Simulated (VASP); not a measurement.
# GaP in VASP: notebook, part 2 of 2

VASP 6.6.1. Earlier steps stand in the parts before.

### 4 Single point, PBE+D3(BJ)

INCAR

```
SYSTEM = GaP
PREC     = Accurate       ! precision mode
ENCUT    = 400            ! plane-wave cutoff, eV
EDIFF    = 1E-6           ! SCF threshold, eV
ISMEAR   = 0              ! smearing method
SIGMA    = 0.05           ! smearing width, eV
LREAL    = .False.        ! projectors in reciprocal space
LASPH    = .True.         ! aspherical terms in the spheres
NELM     = 120            ! most SCF steps
ALGO     = Normal         ! electronic algorithm
ISIF     = 2              ! what is computed and relaxed
LWAVE    = .False.        ! write WAVECAR
LCHARG   = .True.         ! write CHGCAR
LDIPOL   = .True.       
IDIPOL   = 3            
DIPOL    = 0.5 0.5 0.392
GGA      = PE             ! functional
IVDW     = 12             ! dispersion correction
LELF     = .True.         ! ELF
LVHAR    = .True.       
LVACPOTAV= .True.       
NBANDS   = 26             ! bands
GGA_COMPAT= .False.      
NELMDL   = -8
```

KPOINTS

```
regular mesh
0
Gamma
  9 9 1
  0 0 0
```

POSCAR

```
GaP
1.0
    3.8810980839      0.0000000000      0.0000000000
   -1.9405490420      3.3611295353      0.0000000000
    0.0000000000      0.0000000000     18.2908070583
Ga P
2 2
Direct
    0.3333333333      0.6666666667      0.2676428390
    0.0000000000      1.0000000000      0.5385660144
    0.6666666667      0.3333333333      0.2460252293
    0.3333333333      0.6666666667      0.5169484047
```

Potentials or basis: VASP PAW PBE potentials, release 64 (Ga_d, P).

Command:

```bash
$ cat potpaw_PBE.64/Ga_d/POTCAR potpaw_PBE.64/P/POTCAR > POTCAR
$ mpirun -np 1 vasp_std > vasp.out
```

OUTCAR:

```text
SYSTEM = GaP
   PREC = Accurate
   ENCUT = 400
   EDIFF = 1E-6
   ISMEAR = 0
   LREAL = .False.
   LASPH = .True.
   NELM = 120
   ISIF = 2
   GGA = PE
   IVDW = 12
   NELMDL = -8
 IVDW          = 12

 ion  position               nearest neighbor table
   1  0.333  0.667  0.268-   3 2.28   3 2.28   3 2.28
   2  0.000  0.000  0.539-   4 2.28   4 2.28   4 2.28
   3  0.667  0.333  0.246-   1 2.28   1 2.28   1 2.28
   4  0.333  0.667  0.517-   2 2.28   2 2.28   2 2.28

  LATTYP: Found a hexagonal cell.
 ALAT       =     3.8810980839
 C/A-ratio  =     4.7127917571

  Lattice vectors:

 A1 = (   3.8810980839,   0.0000000000,   0.0000000000)
 A2 = (  -1.9405490420,   3.3611295353,   0.0000000000)
 A3 = (   0.0000000000,   0.0000000000,  18.2908070583)

Analysis of symmetry for initial positions (statically):
=====================================================================
 Subroutine PRICEL returns:
 Original cell was already a primitive cell.

 Routine SETGRP: Setting up the symmetry group for a
 hexagonal supercell.

 Subroutine GETGRP returns: Found  6 space group operations
 (whereof  6 operations were pure point group operations)
[... 159 lines left out ...]

 val. band max:       -1.6580780435   @ k =   0.3333   0.3333   0.0000
 cond. band min:      -0.7491569201   @ k =   0.0000   0.0000   0.0000
 fundamental gap:      0.9089211233
 Fermi energy:        -1.4158847898

 k-point     1 :       0.0000    0.0000    0.0000
  band No.  band energies     occupation
      1     -17.0469      2.00000
      2     -16.9130      2.00000
      3     -16.9130      2.00000
      4     -16.8524      2.00000
      5     -16.8524      2.00000
      6     -16.1767      2.00000
[... 337 lines left out ...]
     25       5.1269      0.00000
     26       5.3497      0.00000

------------------------ aborting loop because EDIFF is reached ----------------------------------------

 Edisp (eV)   -0.61918

 E8    (eV) :    -0.2675

  FORCE on cell =-STRESS in cart. coord.  units (eV):
  Direction    XX          YY          ZZ          XY          YZ          ZX
  --------------------------------------------------------------------------------------
  -------------------------------------------------------------------------------------
  Total      -0.22178    -0.22178    -0.58775     0.00000     0.00000    -0.00000
  in kB      -1.48921    -1.48921    -3.94667     0.00000     0.00000    -0.00000
  external pressure =       -2.31 kB  Pullay stress =        0.00 kB

 VOLUME and BASIS-vectors are now :
 -----------------------------------------------------------------------------
  energy-cutoff  :      400.00
  volume of cell :      238.60
      direct lattice vectors                 reciprocal lattice vectors
     3.881098084  0.000000000  0.000000000     0.257659038  0.148759515  0.000000000
    -1.940549042  3.361129535  0.000000000     0.000000000  0.297519030  0.000000000
     0.000000000  0.000000000 18.290807058     0.000000000  0.000000000  0.054672273

 POSITION                                       TOTAL-FORCE (eV/Angst)
 -----------------------------------------------------------------------------------
     -0.00000      2.24075      4.89540         0.000000     -0.000000      0.075630
      0.00000      0.00000      9.85081        -0.000000      0.000000     -0.032301
      1.94055      1.12038      4.50000        -0.000000      0.000000      0.021762
     -0.00000      2.24075      9.45540        -0.000000      0.000000     -0.065092
 -----------------------------------------------------------------------------------
    total drift:                               -0.000002     -0.000001      0.000422

  FREE ENERGIE OF THE ION-ELECTRON SYSTEM (eV)
  ---------------------------------------------------
  free  energy   TOTEN  =       -17.1567419248 eV

  energy  without entropy=      -17.1567419248  energy(sigma->0) =      -17.15674192

 vacuum level on the upper side and lower side of the slab         2.418         4.088
```

stdout:

```text
POSCAR found type information on POSCAR GaP
 POSCAR found :  2 types and       4 ions
 scaLAPACK will be used
 LDA part: xc-table for (Slater+PW92), standard interpolation
 POSCAR, INCAR and KPOINTS ok, starting setup
 FFT: planning ... GRIDC
 FFT: planning ... GRID_SOFT
 FFT: planning ... GRID
 WAVECAR not read
 entering main loop
 -----------------------------------------------------------------------------
|                                                                             |
|           W    W    AA    RRRRR   N    N  II  N    N   GGGG   !!!           |
|           W    W   A  A   R    R  NN   N  II  NN   N  G    G  !!!           |
|           W    W  A    A  R    R  N N  N  II  N N  N  G       !!!           |
|           W WW W  AAAAAA  RRRRR   N  N N  II  N  N N  G  GGG   !            |
|           WW  WW  A    A  R   R   N   NN  II  N   NN  G    G                |
|           W    W  A    A  R    R  N    N  II  N    N   GGGG   !!!           |
|                                                                             |
|     Did not find any points to average over, which means that no vacuum     |
|     field-free region was found. Please increase the size of  your cell     |
|     in the dimension of the dipole correction to obtain accurate            |
|     workfunction values.                                                    |
|                                                                             |
 -----------------------------------------------------------------------------
```

Run time: 55 s. Hardware: 1 thread of Intel Xeon 6975P-C (Granite Rapids), shared host; peak memory 0.3 GiB.

Results:

```yaml
Free_energy: -17.1567 eV
Largest_force: 0.076 eV/Å
Band_gap_on_the_k_mesh: 0.91 eV (least direct gap 1.32 eV)
Dispersion_energy_per_atom: -0.155 eV
```

Forces on the atoms (eV/Å):
```
Ga   0.000  0.000  0.076
Ga   0.000  0.000 -0.032
P    0.000  0.000  0.022
P    0.000  0.000 -0.065
```

### 5 Single point, PBE+D3(BJ) (layers slid over each other)

INCAR

```
SYSTEM = GaP
ALGO = Normal ; DIPOL = 0.5 0.5 0.359
EDIFF = 1E-6 ; ENCUT = 400
GGA = PE ; GGA_COMPAT = .FALSE.
IDIPOL = 3 ; ISIF = 2
ISMEAR = 0 ; IVDW = 12
LASPH = .TRUE. ; LCHARG = .FALSE.
LDIPOL = .TRUE. ; LREAL = .FALSE.
LWAVE = .FALSE. ; NBANDS = 26
NELM = 120 ; NELMDL = -8
PREC = Accurate ; SIGMA = 0.05
```

KPOINTS

```
k-points
0
G
  9 9 1
  0 0 0
```

POSCAR

```
GaP
1.0
    3.8810980839      0.0000000000      0.0000000000
   -1.9405490420      3.3611295353      0.0000000000
    0.0000000000      0.0000000000     18.2908070583
Ga P
2 2
Direct
    0.3333333333      0.6666666667      0.2676428390
    0.6666666667      0.3333333333      0.4729592866
    0.6666666667      0.3333333333      0.2460252293
    1.0000000000      0.0000000000      0.4513416769
```

Command:

```bash
$ cat potpaw_PBE.64/Ga_d/POTCAR potpaw_PBE.64/P/POTCAR > POTCAR
$ mpirun -np 1 vasp_std > vasp.out
```

Wall time 59 s (1 thread of Intel Xeon 6975P-C (Granite Rapids), shared host); peak memory 0.31 GiB.

It converged, with:

```
Free energy                : -17.2788 eV
Largest force              : 0.076 eV/Å
Band gap on the k mesh     : 1.41 eV (least direct gap 1.71 eV)
Dispersion energy per atom : -0.188 eV
```

Forces in eV/Å, atoms in the order of the input:
```
Ga   0.000  0.000  0.076
Ga   0.000  0.000 -0.038
P    0.000  0.000 -0.005
P    0.000  0.000 -0.034
```

Levels at points of the mesh, in eV from the valence-band top:
```tsv
k point	band 15	band 16	band 17	band 18	band 19	band 20	band 21	band 22
(0.00, 0.00, 0.00)	-0.84	-0.84	-0.30	-0.30	1.41	1.90	3.47	4.42
```

Caveat: the cell differs from its parent crystal (layers slid over each other).

### 6 Overview

| cell | gap on the mesh (eV) | largest force (eV/Å) |
| --- | --- | --- |
| as given, atomic positions A | 0.71 | 0.27 |
| as given, atomic positions B | 0.80 | 0.16 |
| as given, atomic positions C | 0.91 | 0.08 |
| as given, atomic positions D | 1.41 | 0.08 |

Alike in all rows: task single point; level PBE+D3(BJ); potentials or basis VASP PAW PBE potentials, release 64 (Ga_d, P); no spin polarisation; k mesh 9 × 9 × 1; cutoff (eV) 400; smearing gaussian 0.05 eV.

Absolute energies hang on the potentials; compare differences alone.
